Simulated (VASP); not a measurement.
**HfMoC2: single point with RPBE**

The system is HfMoC2.

```
CELL_PARAMETERS angstrom
3.19142 0.00000 0.00000
0.00000 3.19142 0.00000
0.00000 0.00000 4.48516
ATOMIC_POSITIONS crystal
Hf 0.00000 0.00000 0.00000
Mo 0.50000 0.50000 0.50000
C 0.50000 0.50000 0.00000
C 0.00000 0.00000 0.50000
```

```
Program             : VASP 6.6.1
Task                : single point
Functional          : RPBE
Potentials or basis : VASP PAW PBE potentials, release 64 (Hf_pv, Mo_sv, C)
Cutoff              : 600 eV
k mesh              : 8 × 8 × 6
Occupations         : gaussian, width 0.02 eV
Spin                : no spin polarisation
```

```
Pressure               : 2.6 GPa
Band gap on the k mesh : zero (bands 16 and 17 overlap by 2.46 eV)
```

Stress tensor (GPa, compression positive):
```
 4.31  0.00  0.00
 0.00  4.31  0.00
 0.00  0.00 -0.87
```

Levels at points of the mesh, in eV from the Fermi level:
```csv
k point,band 12,band 13,band 14,band 15,band 16,band 17,band 18,band 19,band 20,band 21
"(0.00, 0.00, 0.00)",-1.33,-1.33,-1.20,-1.20,-0.38,-0.35,0.07,0.09,0.09,0.45
"(0.50, 0.00, 0.00)",-4.85,-4.26,-3.77,-3.70,-0.40,0.98,2.21,3.14,3.32,4.25
"(0.50, 0.50, 0.00)",-3.83,-3.83,-1.28,-1.06,-1.06,-0.95,1.09,1.42,2.49,4.04
"(0.00, 0.00, 0.50)",-3.46,-2.21,-2.21,-1.70,-1.70,-1.38,-0.27,2.08,2.08,3.90
"(0.50, 0.00, 0.50)",-5.15,-5.14,-4.36,-4.25,1.05,1.08,1.77,4.57,5.36,5.40
"(0.50, 0.50, 0.50)",-4.28,-4.21,-4.21,-4.18,1.09,1.09,1.43,3.15,3.15,3.53
```

It took 95 s on 1 thread of Intel Xeon 8481C, with other jobs on the host, peak memory 0.23 GiB.

Caveat: the stress differs along the axes, from -1 to 4 GPa; the PAW data sets were made with another functional, which shifts forces and pressure a little; spin-orbit coupling is left out, which moves the levels of the heavy elements.
